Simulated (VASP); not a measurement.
A run of VASP 6.6.1 is set up as follows.

INCAR

```
PREC = Accurate ; ENCUT = 500
EDIFF = 1E-6 ; ISMEAR = -1
SIGMA = 0.05 ; LREAL = F
LASPH = T ; NELM = 120
ALGO = Normal ; ISIF = 2
LWAVE = F ; LCHARG = T
GGA = PE ; LELF = T
LVHAR = T ; NBANDS = 14
GGA_COMPAT = F
```

KPOINTS

```
regular mesh
0
Gamma
  8 8 8
```

The input POSCAR:

```
ZrB
1.0
    0.0000000000      2.4606046323      2.4606046323
    2.4606046323      0.0000000000      2.4606046323
    2.4606046323      2.4606046323      0.0000000000
Zr B
1 1
Direct
    0.0000000000      0.0000000000      0.0000000000
    0.5000000000      0.5000000000      0.5000000000
```

Potentials or basis: VASP PAW PBE potentials, release 64 (Zr_sv, B).

Run with:

```bash
$ cat potpaw_PBE.64/Zr_sv/POTCAR potpaw_PBE.64/B/POTCAR > POTCAR
$ mpirun -np 1 vasp_std > vasp.out
```

**Question.** What does it give for the pressure?

**Answer.** -1.4 GPa.

Time and hardware: the PBE single point behind this (2 atoms in its input) took 9 s of wall time on one MPI rank of Intel Xeon 6975P-C (Granite Rapids). The host was shared with other jobs.
